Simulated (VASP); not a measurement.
# AlP (F-43m) in VASP: settings compared, part 2 of 3

VASP 6.6.1. Earlier steps stand in the parts before.

### Step 3. Phonons, RPBE+D4

INCAR reads:

```
SYSTEM = AlP
ALGO     = Normal         ! electronic algorithm
EDIFF    = 1E-8           ! SCF threshold, eV
ENCUT    = 500            ! plane-wave cutoff, eV
GGA      = RP             ! functional
GGA_COMPAT= .FALSE.      
IBRION   = 6              ! ionic algorithm
ISIF     = 2              ! what is computed and relaxed
ISMEAR   = 0              ! smearing method
IVDW     = 13             ! dispersion correction
LASPH    = .TRUE.         ! aspherical terms in the spheres
LCHARG   = .TRUE.         ! write CHGCAR
LREAL    = .FALSE.        ! projectors in reciprocal space
LWAVE    = .FALSE.        ! write WAVECAR
NBANDS   = 11             ! bands
NELM     = 120            ! most SCF steps
NFREE    = 2            
NSW      = 1              ! ionic steps
POTIM    = 0.015          ! step
PREC     = Accurate       ! precision mode
SIGMA    = 0.05           ! smearing width, eV
```

KPOINTS reads:

```
k-points
0
G
  6 6 6
  0 0 0
```

POSCAR reads:

```
AlP
1.0
    0.0000000000      2.7255000000      2.7255000000
    2.7255000000      0.0000000000      2.7255000000
    2.7255000000      2.7255000000      0.0000000000
P Al
1 1
Direct
    0.7500000000      0.7500000000      0.7500000000
    0.0000000000      0.0000000000      0.0000000000
```

Potentials or basis: VASP PAW PBE potentials, release 64 (P, Al).

Launch:

```
> cat potpaw_PBE.64/P/POTCAR potpaw_PBE.64/Al/POTCAR > POTCAR
> mpirun -np 1 vasp_std > vasp.out
```

OUTCAR:

```text
SYSTEM = AlP
   EDIFF = 1E-8
   ENCUT = 500
   GGA = RP
   IBRION = 6
   ISIF = 2
   ISMEAR = 0
   IVDW = 13
   LASPH = .TRUE.
   LREAL = .FALSE.
   NELM = 120
   NFREE = 2
   NSW = 1
   POTIM = 0.015
   PREC = Accurate

 ion  position               nearest neighbor table
   1  0.750  0.750  0.750-   2 2.36   2 2.36   2 2.36   2 2.36
   2  0.000  0.000  0.000-   1 2.36   1 2.36   1 2.36   1 2.36

  LATTYP: Found a face centered cubic cell.
 ALAT       =     5.4510000000

  Lattice vectors:

 A1 = (   0.0000000000,   2.7255000000,   2.7255000000)
 A2 = (   2.7255000000,   0.0000000000,   2.7255000000)
 A3 = (   2.7255000000,   2.7255000000,   0.0000000000)

Analysis of symmetry for initial positions (statically):
=====================================================================
 Subroutine PRICEL returns:
 Original cell was already a primitive cell.

 Routine SETGRP: Setting up the symmetry group for a
 face centered cubic supercell.

 Subroutine GETGRP returns: Found 24 space group operations
 (whereof 24 operations were pure point group operations)
 out of a pool of 48 trial point group operations.

The static configuration has the point symmetry T_d .

Analysis of symmetry for dynamics (positions and initial velocities):
=====================================================================
 Subroutine PRICEL returns:
 Original cell was already a primitive cell.

 Routine SETGRP: Setting up the symmetry group for a
 face centered cubic supercell.

 Subroutine GETGRP returns: Found 24 space group operations
 (whereof 24 operations were pure point group operations)
 out of a pool of 48 trial point group operations.

The dynamic configuration has the point symmetry T_d .

 Subroutine INISYM returns: Found 24 space group operations
 (whereof 24 operations are pure point group operations),
 and found     1 'primitive' translations

----------------------------------------------------------------------------------------

                                     Primitive cell

  volume of cell :      40.4919

  direct lattice vectors                    reciprocal lattice vectors
     0.000000000  2.725500000  2.725500000    -0.183452578  0.183452578  0.183452578
     2.725500000  0.000000000  2.725500000     0.183452578 -0.183452578  0.183452578
     2.725500000  2.725500000  0.000000000     0.183452578  0.183452578 -0.183452578

  length of vectors
     3.854439064  3.854439064  3.854439064     0.317749185  0.317749185  0.317749185

  position of ions in fractional coordinates (direct lattice)
     0.750000000  0.750000000  0.750000000
     0.000000000  0.000000000  0.000000000

  ion indices of the primitive-cell ions
   primitive index   ion index
                 1           1
                 2           2

----------------------------------------------------------------------------------------

 KPOINTS: k-points

Automatic generation of k-mesh.
 Grid dimensions read from file:
 generate k-points for:    6    6    6

 Generating k-lattice:

[... 67 lines left out ...]
   ISMEAR =     0;   SIGMA  =   0.05  broadening in eV -4-tet -1-fermi 0-gaus
   EFERMI_NEDOS =   21; number of points for ismear=-14 and -15
   IALGO  =     38    algorithm
   IMIX   =      4    mixing-type and parameters
     AMIX     =   0.40;   BMIX     =  1.00
     AMIX_MAG =   1.60;   BMIX_MAG =  1.00
  volume/ion in A,a.u.               =      20.25       136.63
  Fermi-wavevector in a.u.,A,eV,Ry     =   0.953488  1.801831 12.369596  0.909140
  Thomas-Fermi vector in A             =   2.082148
   LORBIT       =      0    0 simple, 1 ext, 2 COOP (PROOUT), +10 PAW based schemes
   GGA     = RP    functional components
   LHFCALC =     F    Hartree Fock is set to
   AEXX    =    0.0000 exact exchange contribution
   IVDW    =    13    specifies the selected vdW correction
   LEPSILON=     F    determine dielectric tensor
   LRPA    =     F    only Hartree local field effects (RPA)
 finite differences with symmetry
 non-spin polarized calculation
 Gauss-broadening in eV      SIGMA  =   0.05
  energy-cutoff  :      500.00
  volume of cell :       40.49
 maximum number of plane-waves:      1056
   NGX = 13   NGY = 13   NGZ = 13

--------------------------------------- Ionic step        1  -------------------------------------------

 number of electron       8.0000000 magnetization

 Free energy of the ion-electron system (eV)
  ---------------------------------------------------
  ext. energy  EPLUGINS =         0.00000000
  ---------------------------------------------------
  free energy    TOTEN  =        -9.80259170 eV

  energy without entropy =       -9.80259170  energy(sigma->0) =       -9.80259170

------------------------ aborting loop because EDIFF is reached ----------------------------------------

  DFT-D4 for vdW energy calculation

  Edisp (eV):   -1.25447
[... 151 lines left out ...]
--------------------------------------- Ionic step        5  -------------------------------------------

 number of electron       8.0000000 magnetization

 Free energy of the ion-electron system (eV)
  ---------------------------------------------------
  ext. energy  EPLUGINS =         0.00000000
  ---------------------------------------------------
  free energy    TOTEN  =        -9.80141072 eV

  energy without entropy =       -9.80141072  energy(sigma->0) =       -9.80141072

 E-fermi :   4.9952     XC(G=0):  -9.1070

 val. band max:        4.7450017172   @ k =   0.0000   0.0000   0.0000
 cond. band min:       6.3496112435   @ k =   0.0000   0.5000   0.5000
 fundamental gap:      1.6046095263
 Fermi energy:         4.9951802434

 k-point     1 :       0.0000    0.0000    0.0000
  band No.  band energies     occupation
      1      -6.8050      2.00000
      2       4.6623      2.00000
      3       4.7043      2.00000
      4       4.7450      2.00000
      5       8.1924      0.00000
      6       9.2876      0.00000
      7       9.3018      0.00000
      8       9.3174      0.00000
      9      13.5120      0.00000
     10      13.5133      0.00000
     11      15.2530      0.00000
[... 309 lines left out ...]
 k-point    24 :       0.0000    0.5000    0.1667
  band No.  band energies     occupation
      1      -5.0062      2.00000
      2      -0.4332      2.00000
      3       2.7325      2.00000
      4       3.4764      2.00000
      5       8.0714      0.00000
      6       9.8633      0.00000
      7      10.6867      0.00000
      8      12.2068      0.00000
      9      15.0660      0.00000
     10      16.2407      0.00000
     11      17.6433      0.00000

 [... further k-points ...]

------------------------ aborting loop because EDIFF is reached ----------------------------------------

  DFT-D4 for vdW energy calculation

  Edisp (eV):   -1.25448
[... 25 lines left out ...]
  FREE ENERGIE OF THE ION-ELECTRON SYSTEM (eV)
  ---------------------------------------------------
  free  energy   TOTEN  =       -11.0558886840 eV

  energy  without entropy=      -11.0558886840  energy(sigma->0) =      -11.05588868

 INTERNAL STRAIN TENSORS FROM DISPLACED ATOMS
 ============================================

 INTERNAL STRAIN TENSOR FOR ION    1 for displacements in x,y,z  (eV/Angst):
          X           Y           Z          XY          YZ          ZX
  --------------------------------------------------------------------------------
  x    -0.00000     0.00000     0.00000     0.00000     9.24394     0.00000
  y     0.00000    -0.00000     0.00000     0.00000     0.00000     9.24394
  z     0.00000     0.00000    -0.00000     9.24394     0.00000     0.00000

 INTERNAL STRAIN TENSOR FOR ION    2 for displacements in x,y,z  (eV/Angst):
          X           Y           Z          XY          YZ          ZX
  --------------------------------------------------------------------------------
  x     0.00000     0.00000     0.00000     0.00000    -9.24333     0.00000
  y     0.00000     0.00000     0.00000     0.00000     0.00000    -9.24333
  z     0.00000     0.00000     0.00000    -9.24333     0.00000     0.00000

 Eigenvectors and eigenvalues of the dynamical matrix
 ----------------------------------------------------

   1 f  =   13.303463 THz    83.588125 2PiTHz  443.755769 cm-1    55.018679 meV
             X         Y         Z           dx          dy          dz
      4.088250  4.088250  4.088250    -0.008180    0.678429    0.072465
      0.000000  0.000000  0.000000     0.008764   -0.726851   -0.077637
[... 21 lines left out ...]
   6 f/i=    0.000435 THz     0.002730 2PiTHz    0.014494 cm-1     0.001797 meV
             X         Y         Z           dx          dy          dz
      4.088250  4.088250  4.088250     0.251403   -0.682041   -0.077670
      0.000000  0.000000  0.000000     0.234655   -0.636604   -0.072496

 ELASTIC MODULI CONTR FROM IONIC RELAXATION (kBar)
 Direction    XX          YY          ZZ          XY          YZ          ZX
 --------------------------------------------------------------------------------
 XX          -0.0000      0.0000      0.0000      0.0000      0.0000      0.0000
 YY           0.0000     -0.0000      0.0000      0.0000      0.0000      0.0000
 ZZ           0.0000      0.0000     -0.0000      0.0000      0.0000      0.0000
 XY           0.0000      0.0000      0.0000   -323.7672      0.0000      0.0000
 YZ           0.0000      0.0000      0.0000      0.0000   -323.7672      0.0000
 ZX           0.0000      0.0000      0.0000      0.0000      0.0000   -323.7672
 --------------------------------------------------------------------------------
```

It took 48 s on 1 thread of Intel Xeon Platinum 8488C (Sapphire Rapids), shared host; peak memory 0.17 GiB.

What came out:

```
Highest phonon frequency at Γ, LO-TO splitting left out : 444 cm⁻¹
Dispersion energy per atom                              : -0.627 eV
```

Phonon frequencies in cm⁻¹ (negative: imaginary):
| q point | frequencies |
| --- | --- |
| (0.000, 0.000, 0.000) | 0 0 0 444 444 444 |

Caveat: the cell stands under pressure or tension, which shifts response properties.

(Part 2 of 3 ends here.)
